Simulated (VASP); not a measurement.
Input of a VASP 6.6.1 run:

INCAR

```
SYSTEM = ZrO2
  ALGO = Normal
  EDIFF = 1E-6
  ENCUT = 600
  GGA = PE
  GGA_COMPAT = .False.
  ISIF = 2
  ISMEAR = 0
  LASPH = .True.
  LCHARG = .False.
  LREAL = .False.
  LWAVE = .False.
  NBANDS = 19
  NELM = 120
  PREC = Accurate
  SIGMA = 0.025
```

The input KPOINTS:

```
k-points
0
Gamma
  9 9 9
  0 0 0
```

Contents of POSCAR:

```
ZrO2
1.0
    0.0000000000      2.5450727058      2.5450727058
    2.5450727058      0.0000000000      2.5450727058
    2.5450727058      2.5450727058      0.0000000000
Zr O
1 2
Direct
    0.0000000000      0.0000000000      0.0000000000
    0.7500000000      0.7500000000      0.7500000000
    0.2500000000      0.2500000000      0.2500000000
```

Potentials or basis: VASP PAW PBE potentials, release 64 (Zr_sv, O).

The run is started by

```sh
$ cat potpaw_PBE.64/Zr_sv/POTCAR potpaw_PBE.64/O/POTCAR > POTCAR
$ mpirun -np 1 vasp_std > vasp.out
```

Question: Estimate the band gap on the k mesh.

Answer: 3.40 eV (least direct gap 3.88 eV).

Question: Estimate the pressure.

Answer: 3.8 GPa.

Caveat: the cell stands under pressure; an odd mesh through Γ misses points on the zone boundary, where band edges can lie.

Timing: the PBE single point behind this (3 atoms in its input) took 34 s on one MPI rank of Intel Xeon 8259CL. The host was shared with other jobs.
